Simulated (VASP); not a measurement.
A run of VASP 6.6.1:

The input POSCAR:

```
CdI2
1.0
    4.4168891040      0.0000000000      0.0000000000
   -2.2084445520      3.8251381697      0.0000000000
    0.0000000000      0.0000000000      6.6689268677
Cd I
1 2
Direct
    0.0000000000      0.0000000000      0.0000000000
    0.3333333333      0.6666666667      0.2467511237
    0.6666666667      0.3333333333      0.7532488763
```

The input INCAR.step1:

```
PREC     = Accurate       # precision mode
ENCUT    = 550            # plane-wave cutoff, eV
ISMEAR   = 0              # smearing method
SIGMA    = 0.01           # smearing width, eV
LREAL    = False          # projectors in reciprocal space
LASPH    = True           # aspherical terms in the spheres
NELM     = 120            # most SCF steps
NBANDS   = 20             # bands
GGA      = PE             # functional
ALGO     = Normal         # electronic algorithm
EDIFF    = 1E-5           # SCF threshold, eV
LWAVE    = True           # write WAVECAR
LCHARG   = False          # write CHGCAR
GGA_COMPAT= False
```

File INCAR.step2:

```
PREC     = Accurate       # precision mode
ENCUT    = 550            # plane-wave cutoff, eV
EDIFF    = 1E-6           # SCF threshold, eV
ISMEAR   = 0              # smearing method
SIGMA    = 0.01           # smearing width, eV
LREAL    = False          # projectors in reciprocal space
LASPH    = True           # aspherical terms in the spheres
NELM     = 120            # most SCF steps
ALGO     = Normal         # electronic algorithm
ISIF     = 2              # what is computed and relaxed
LWAVE    = False          # write WAVECAR
LCHARG   = True           # write CHGCAR
METAGGA  = R2SCAN         # meta-GGA
LMIXTAU  = True         
LELF     = True           # ELF
LVHAR    = True         
NBANDS   = 20             # bands
ISTART   = 1            
GGA_COMPAT= False
```

KPOINTS

```
Automatic mesh
0
Gamma
  12 12 4
```

Potentials or basis: VASP PAW PBE potentials, release 64 (Cd, I).

Command:

```bash
$ cat potpaw_PBE.64/Cd/POTCAR potpaw_PBE.64/I/POTCAR > POTCAR
$ cp INCAR.step1 INCAR
$ mpirun -np 1 vasp_std > vasp.out
$ cp INCAR.step2 INCAR
$ mpirun -np 1 vasp_std > vasp.out
```

Hardware: 1 thread of Intel Xeon 8259CL, on a shared host.

Task: Estimate the wall time of this run.

Result: Wall time 16 min on 1 thread of Intel Xeon 8259CL, on a shared host, peak memory 0.39 GiB. Counts: k points 69.
